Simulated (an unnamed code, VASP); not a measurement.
**W in VASP and in the unnamed code**

Contents of INCAR:

```
SYSTEM = W
  PREC = Accurate
  ENCUT = 520
  EDIFF = 1E-6
  ISMEAR = 0
  SIGMA = 0.1
  LREAL = .False.
  LASPH = .True.
  NELM = 60
  ALGO = Fast
  ISIF = 2
  LWAVE = .False.
  LCHARG = .True.
  LDIPOL = .True.
  IDIPOL = 3
  DIPOL = 0.5 0.5 0.500
  GGA = PS
  LELF = .True.
  LVHAR = .True.
  LVACPOTAV = .True.
  NBANDS = 51
```

File KPOINTS:

```
Automatic mesh
0
Gamma
  12 12 1
  0 0 0
```

The input POSCAR:

```
W
1.0
    2.8270069233      0.0000000000      0.0000000000
    0.0000000000      2.8270069233      0.0000000000
    0.0000000000      0.0000000000     24.9949788296
W
6
Direct
    0.5000000000      0.5000000000      0.3000602661
    0.0000000000      0.0000000000      0.3800361597
    0.5000000000      0.5000000000      0.4600120532
    0.0000000000      0.0000000000      0.5399879468
    0.5000000000      0.5000000000      0.6199638403
    0.0000000000      0.0000000000      0.6999397339
```

Input for the unnamed code:

```yaml
crystal:
  lattice:
    - [2.8270069233, 0.0, 0.0]
    - [0.0, 2.8270069233, 0.0]
    - [0.0, 0.0, 24.9949788296]
  atoms:
    - { symbol: W, position: [0.5, 0.5, 0.3000602661] }
    - { symbol: W, position: [0.0, 0.0, 0.3800361597] }
    - { symbol: W, position: [0.5, 0.5, 0.4600120532] }
    - { symbol: W, position: [0.0, 0.0, 0.5399879468] }
    - { symbol: W, position: [0.5, 0.5, 0.6199638403] }
    - { symbol: W, position: [0.0, 0.0, 0.6999397339] }
basis:
  ecutwfc: 420
kpoints:
  mp_grid: { grid: [12, 12, 1] }
hamiltonian:
  xc: pbesol
scf:
  occupations: { method: gaussian, width: 0.1 }
output:
  forces: true
  stress: true
  eigenvalues: true
efield:
  axis: 3
  dipole_correction: true
```

Alike in both runs: task single point; functional PBEsol; k mesh 12 × 12 × 1; occupations gaussian, width 0.1 eV; no spin polarisation.

|  | VASP | unnamed code |
| --- | --- | --- |
| version | VASP 6.6.1 | unnamed code |
| potentials or method | VASP PAW PBE potentials, release 64 (W_sv) | scalar-relativistic, plane waves, PAW |
| plane-wave cutoff (eV) | 520 | 420 |
| valence electrons in the cell | 84 | 84 |

VASP gave:

- gap on the k mesh at the Fermi level (eV): none
- rms of the force components (eV/Å): 0.010
- work function, face that differs most (eV): 4.71

Task: Which values does the unnamed code return?

Result: gap on the k mesh at the Fermi level (eV): none; rms of the force components (eV/Å): 0.014; work function, face that differs most (eV): 4.71.

VASP's potentials were made for PBE, not for PBEsol. Atom by atom the forces differ by 0.014 eV/Å (rms over components). A gap of «none» marks a metal or a gap that the smearing closes. With one functional, cell and mesh, what is left measures potentials, basis and numerics.

Spin-orbit coupling is off throughout.
